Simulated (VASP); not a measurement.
# HgTe: single point with r2SCAN

HgTe:

```
Hg Te
1.0
     4.65544    0.00000    0.00000
    -2.32772    4.03173    0.00000
     0.00000    0.00000   10.42319
Hg Te
3 3
Cartesian
  0.7359 1.2746 0.0000
  -1.5918 2.7571 6.9488
  3.1837 0.0000 3.4744
  1.0553 1.9577 5.2116
  -1.1974 2.0740 1.7372
  2.3949 0.0000 8.6860
```

This cell differs from its parent crystal: atom 4 (Te) moved -0.075 Å along Cartesian [1 0 0].

- Program: VASP 6.6.1
- Task: single point
- Functional: r2SCAN
- Potentials or basis: VASP PAW PBE potentials, release 64 (Hg, Te)
- Cutoff: 520 eV
- k mesh: 6 × 6 × 4
- Occupations: gaussian, width 0.05 eV
- Spin: no spin polarisation
- Dipole correction: no
- Further INCAR settings: ALGO = Normal; EDIFF = 1e-06; NBANDS = 36

* Pressure: -0.2 GPa
* Largest force: 0.307 eV/Å
* Band gap on the k mesh: 0.83 eV (least direct gap 1.00 eV)

Forces in eV/Å, atoms in the order of the input:
```
Hg   0.011 -0.009 -0.004
Hg  -0.196 -0.104 -0.159
Hg  -0.017  0.021 -0.021
Te   0.254  0.070  0.158
Te  -0.041 -0.010  0.003
Te  -0.010  0.031  0.023
```

Stress tensor (GPa, compression positive):
```
-0.30 -0.14 -0.14
-0.14 -0.01 -0.02
-0.14 -0.02 -0.28
```

Levels at points of the mesh, in eV from the valence-band top:
| k point | band 23 | band 24 | band 25 | band 26 | band 27 | band 28 | band 29 | band 30 | band 31 | band 32 |
| --- | --- | --- | --- | --- | --- | --- | --- | --- | --- | --- |
| (0.00, 0.00, 0.00) | -1.26 | -1.24 | -0.21 | -0.19 | -0.17 | 0.83 | 2.46 | 2.54 | 3.45 | 3.49 |
| (0.50, 0.00, 0.00) | -2.37 | -2.02 | -1.33 | -1.07 | -0.89 | 0.93 | 1.92 | 2.07 | 2.93 | 4.65 |
| (0.00, 0.50, 0.00) | -2.34 | -2.05 | -1.37 | -1.03 | -0.85 | 0.97 | 1.80 | 2.01 | 2.97 | 4.69 |
| (0.50, 0.50, 0.00) | -2.35 | -2.06 | -1.34 | -1.05 | -0.88 | 0.99 | 1.84 | 1.98 | 2.99 | 4.69 |
| (0.00, 0.00, 0.50) | -1.29 | -1.26 | -0.28 | -0.27 | 0.00 | 1.69 | 1.75 | 2.55 | 2.93 | 4.45 |
| (0.50, 0.00, 0.50) | -2.34 | -2.04 | -1.92 | -1.05 | -0.77 | 1.30 | 1.76 | 2.71 | 2.96 | 4.08 |
| (0.00, 0.50, 0.50) | -2.32 | -2.02 | -1.93 | -1.04 | -0.75 | 1.19 | 1.77 | 2.78 | 2.93 | 4.09 |
| (0.50, 0.50, 0.50) | -2.30 | -2.03 | -1.93 | -1.05 | -0.77 | 1.23 | 1.78 | 2.75 | 2.93 | 4.09 |

It took 45 min on 1 thread of Oxide Virtual Turin-like Processor, with other jobs on the host, peak memory 0.61 GiB.

Caveat: the cell differs from its parent crystal (atom 4 (Te) moved -0.075 Å along Cartesian [1 0 0]); the PAW data sets were made with another functional, which shifts forces and pressure a little; spin-orbit coupling is left out, which moves the levels of the heavy elements. A k mesh can miss the band edges.
